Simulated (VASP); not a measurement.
Write the native input for VASP 6.6.1 that does the following.

* Task: relaxation of cell and atoms
* Functional: PBE
* Potentials or basis: VASP PAW PBE potentials, release 64 (Nb_sv, In_d, Se)
* Cutoff: 600 eV
* k mesh: 6 × 6 × 4
* Occupations: gaussian, width 0.1 eV
* Spin: no spin polarisation
* Dipole correction: no
* Further INCAR settings: ALGO = Normal; EDIFF = 1e-07; IBRION = 2; EDIFFG = -0.04; NSW = 90; ISIF = 3

The structure of Nb2InSe lies in POSCAR:

```
Nb2InSe
1.0
    4.0338451800      0.0000000000      0.0000000000
   -2.0169225900      3.4934124000      0.0000000000
    0.0000000000      0.0000000000      6.0188943000
Nb In Se
2 1 1
Direct
    0.6666666700      0.3333333300      0.7352612600
    0.6666666700      0.3333333300      0.2647387400
    0.0000000000      0.0000000000      0.0000000000
    0.3333333300      0.6666666700      0.5000000000
```

The cell was generated, and may not be a known phase.

These files were run (other wordings do the same):

INCAR

```
  ALGO = Normal
  EDIFF = 1E-7
  EDIFFG = -0.04
  ENCUT = 600
  GGA = PE
  IBRION = 2
  ISIF = 3
  ISMEAR = 0
  LASPH = T
  LCHARG = F
  LREAL = F
  LWAVE = F
  NELM = 80
  NSW = 90
  PREC = Accurate
  SIGMA = 0.1
```

KPOINTS

```
k-points
0
Gamma
  6 6 4
```

Potentials or basis: VASP PAW PBE potentials, release 64 (Nb_sv, In_d, Se).

Run with:

```bash
$ cat potpaw_PBE.64/Nb_sv/POTCAR potpaw_PBE.64/In_d/POTCAR potpaw_PBE.64/Se/POTCAR > POTCAR
$ mpirun -np 1 vasp_std > vasp.out
```

It gave:

```yaml
Relaxed_volume: 18.99 Å³/atom
Relaxed_cell: a = 3.220 Å, b = 3.220 Å, c = 8.459 Å, α = 90.00°, β = 90.00°, γ = 120.00°
Space_group_after_relaxing_to_0.1_Å: P-6m2 (No. 187)
Energy_gained_by_relaxing: 414.1 meV/atom
Ionic_steps: 25
Pressure_after_relaxing: 0.1 GPa
Largest_force_after_relaxing: 0.004 eV/Å
Band_gap_on_the_k_mesh: zero (an odd number of electrons rules out a gap without spin polarisation)
```

Caveat: a cell axis changed by over 15 % at a fixed basis, so the end point is rough; spin-orbit coupling is left out, which moves the levels of the heavy elements.

Run time: 16 min on 1 thread of AMD EPYC 7R13 Processor (Zen 3) (shared host), peak memory 0.23 GiB.
